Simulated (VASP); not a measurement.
CaF2, 12 atoms in the cell. The cell holds a slab with vacuum, 12 atoms: a = 3.896 Å, b = 3.896 Å, c = 26.135 Å, α = 90.00°, β = 90.00°, γ = 120.00°. 

- Program: VASP 6.6.1
- Task: single point
- Functional: PBE
- Potentials or basis: VASP PAW PBE potentials, release 64 (F, Ca_sv)
- Cutoff: 520 eV
- k mesh: 9 × 9 × 1
- Occupations: gaussian, width 0.05 eV
- Spin: no spin polarisation
- Dipole correction: yes
- Further INCAR settings: ALGO = Normal; EDIFF = 1e-06; NBANDS = 60; NELMDL = -8

Potentials or basis: VASP PAW PBE potentials, release 64 (F, Ca_sv).

Command:

```console
$ cat potpaw_PBE.64/F/POTCAR potpaw_PBE.64/Ca_sv/POTCAR > POTCAR
$ mpirun -np 1 vasp_std > vasp.out
```

Hardware: 1 thread of Oxide Virtual Turin-like Processor (shared host).

Q: Estimate the wall time of this run.

A: It took 18 min on 1 thread of Oxide Virtual Turin-like Processor, on a shared host, peak memory 0.49 GiB. Counts: scf iterations 28, k points 12.
